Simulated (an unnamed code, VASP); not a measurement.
Ag in VASP and in the unnamed code

```
Ag
1.0
     3.22511    0.00000    0.00000
     0.00000    3.22511    0.00000
     0.00000    0.00000    3.22511
Ag
2
Direct
  0.00000 0.00000 0.00000
  0.50000 0.50000 0.50000
```

Alike in both runs: task single point; functional PBEsol; k mesh 16 × 16 × 16; occupations gaussian, width 0.1 eV; no spin polarisation.

```csv
,VASP,unnamed code
version,VASP 6.6.1,unnamed code
potentials or method,"VASP PAW PBE potentials, release 64 (Ag)","scalar-relativistic, plane waves, PAW"
plane-wave cutoff (eV),520,420
valence electrons in the cell,22,38
```

The unnamed code gave:

```
gap on the k mesh at the Fermi level (eV) : none
pressure (GPa)                            : 0.0
```

What did VASP give for the same quantities?

gap on the k mesh at the Fermi level (eV): none; pressure (GPa): -0.2.

VASP's potentials were made for PBE, not for PBEsol. A gap of «none» marks a metal or a gap that the smearing closes. The functional is the same, so the differences come from potentials, cutoffs and numerics. VASP's potentials hold 22 valence electrons a cell and the unnamed code's 38, so a difference there can come from the potentials and not from the codes.

Run times:

|  | VASP | unnamed code |
| --- | --- | --- |
| wall time | not given | 4.7 s |
| run on | 1 core | 1 thread |
| processor | Intel Xeon 8259CL | Intel Xeon Platinum 8259CL (Skylake/Cascade Lake) |
| launch command | `mpirun -np 1 vasp_std > vasp.out` | `dft run input.yaml --threads 1 --pin off --max-ram 2560MiB --backend cpu --events-out ev --progress --plain --runs-dir out` |

Each run was timed once on a shared host, so it is rough. A run may also have computed things that aren't shown. The unnamed code was a development build. These times show the scale of the cost.
